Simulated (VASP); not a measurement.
Here is a VASP 6.6.1 calculation.

File INCAR:

```
ALGO     = Normal         # electronic algorithm
EDIFF    = 1E-7           # SCF threshold, eV
EDIFFG   = -0.01          # ionic threshold
ENCUT    = 600            # plane-wave cutoff, eV
GGA      = PE             # functional
GGA_COMPAT= False        
IBRION   = 2              # ionic algorithm
ISIF     = 3              # what is computed and relaxed
ISMEAR   = 0              # smearing method
LASPH    = True           # aspherical terms in the spheres
LCHARG   = False          # write CHGCAR
LREAL    = False          # projectors in reciprocal space
LWAVE    = False          # write WAVECAR
NELM     = 120            # most SCF steps
NELMIN   = 4            
NSW      = 100            # ionic steps
PREC     = Accurate       # precision mode
SIGMA    = 0.1            # smearing width, eV
```

KPOINTS

```
k-points
0
Gamma
  14 14 6
```

The input POSCAR:

```
Al3N2
1.0
    2.7903254605      0.0000000000      0.0000000000
    0.0000000000      2.7903254605      0.0000000000
    0.0000000000      0.0000000000      7.4129282314
Al N
3 2
Direct
    0.0000000000      0.0000000000      0.0000000000
    0.5000000000      0.0000000000      0.6409753329
    0.0000000000      0.5000000000      0.3590246671
    0.5000000000      0.0000000000      0.3563089418
    0.0000000000      0.5000000000      0.6436910582
```

Potentials or basis: VASP PAW PBE potentials, release 64 (Al, N).

Command:

```sh
$ cat potpaw_PBE.64/Al/POTCAR potpaw_PBE.64/N/POTCAR > POTCAR
$ mpirun -np 1 vasp_std > vasp.out
```

(1) Estimate the space group after relaxing (to 0.1 Å).

(2) What does it give for the band gap on the k mesh?

(3) Predict the relaxed volume.

(4) Predict the relaxed cell.

Results:

(1) P-4m2 (No. 115).

(2) zero (an odd number of electrons rules out a gap without spin polarisation).

(3) 11.49 Å³/atom.

(4) a = 2.791 Å, b = 2.791 Å, c = 7.373 Å, α = 90.00°, β = 90.00°, γ = 90.00°.

Run time: the PBE cell relaxation behind this (5 atoms in its input) took 12 min on one MPI rank of virtual AMD Turin. The host was shared, so the time is rough.
